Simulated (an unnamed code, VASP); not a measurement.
Two plane-wave programs on Na2Hg

The input INCAR:

```
SYSTEM = Na2Hg
ALGO = Normal
EDIFF = 1E-6
EDIFFG = -0.04
ENCUT = 600
GGA = PE
IBRION = 2
ISIF = 3
ISMEAR = 0
LASPH = .TRUE.
LCHARG = .FALSE.
LREAL = .FALSE.
LWAVE = .FALSE.
NELM = 60
NSW = 90
PREC = Accurate
SIGMA = 0.1
```

The input KPOINTS:

```
k-points
0
G
  6 6 4
  0 0 0
```

File POSCAR:

```
Na2Hg
1.0
    4.7242728000      0.0000000000      0.0000000000
   -2.3621364000      4.0913402600      0.0000000000
    0.0000000000      0.0000000000      5.7567432400
Na Hg
4 2
Direct
    0.3333333300      0.6666666700      0.2500000000
    0.6666666700      0.3333333300      0.7500000000
    0.0000000000      0.0000000000      0.0000000000
    0.0000000000      0.0000000000      0.5000000000
    0.3333333300      0.6666666700      0.7500000000
    0.6666666700      0.3333333300      0.2500000000
```

Input for the unnamed code:

```yaml
crystal:
  lattice:
    - [4.7242728, 0.0, 0.0]
    - [-2.3621364, 4.09134026, 0.0]
    - [0.0, 0.0, 5.75674324]
  atoms:
    - { symbol: Na, position: [0.33333333, 0.66666667, 0.25] }
    - { symbol: Na, position: [0.66666667, 0.33333333, 0.75] }
    - { symbol: Na, position: [0.0, 0.0, 0.0] }
    - { symbol: Na, position: [0.0, 0.0, 0.5] }
    - { symbol: Hg, position: [0.33333333, 0.66666667, 0.75] }
    - { symbol: Hg, position: [0.66666667, 0.33333333, 0.25] }
basis:
  ecutwfc: 420
kpoints:
  mp_grid: { grid: [6, 6, 4] }
hamiltonian:
  xc: pbe
scf:
  occupations: { method: gaussian, width: 0.1 }
  lower_state_search: "off"
output:
  forces: true
  stress: true
  eigenvalues: true
relax:
  adjacent_minimum: "off"
  f_tol: 0.04
  max_steps: 70
  cell: { stress_tol: 0.4 }
```

Change from the starting cell: species swapped into the InCu2 type (P6_3/mmc, No. 194).

Alike in both runs: task relaxation of cell and atoms; functional PBE; k mesh 6 × 6 × 4; occupations gaussian, width 0.1 eV; no spin polarisation.

|  | VASP | unnamed code |
| --- | --- | --- |
| version | VASP 6.6.1 | unnamed code |
| potentials or method | VASP PAW PBE potentials, release 64 (Na_pv, Hg), cutoff 600 eV | scalar-relativistic, plane waves, PAW |
| valence electrons in the cell | 52 | 76 |

The unnamed code gave:

| Item | Value |
| --- | --- |
| gap on the k mesh at the Fermi level, each at its own relaxed structure (eV) | none |
| relaxed volume (Å³/atom) | 28.45 |
| relaxed cell length with the largest relative difference (Å) | 5.407 |

Question: Which values does VASP return?

Answer: gap on the k mesh at the Fermi level, each at its own relaxed structure (eV): none; relaxed volume (Å³/atom): 28.18; relaxed cell length with the largest relative difference (Å): 5.381.

A gap of «none» marks a metal or a gap that the smearing closes. VASP's potentials hold 52 valence electrons a cell and the unnamed code's 76, so a difference there can come from the potentials and not from the codes.

Neither program's run includes spin-orbit coupling. Noted on VASP's run: the volume moved by over 15 %.

Time and hardware:

|  | unnamed code | VASP |
| --- | --- | --- |
| wall time | 19 s | not given |
| run on | 1 thread | 1 core |
| processor | AMD EPYC 9R45 (Zen 5) | virtual AMD Turin |
| launch command | `dft run input.yaml --threads 1 --pin off --max-ram 2560MiB --backend cpu --events-out ev --progress --plain --runs-dir out` | `mpirun -np 1 vasp_std > vasp.out` |

Each time is that of a single run on a host shared with other jobs, which can slow it. The unnamed code's time covers its whole relaxation, of 8 steps. The unnamed code was a development build.
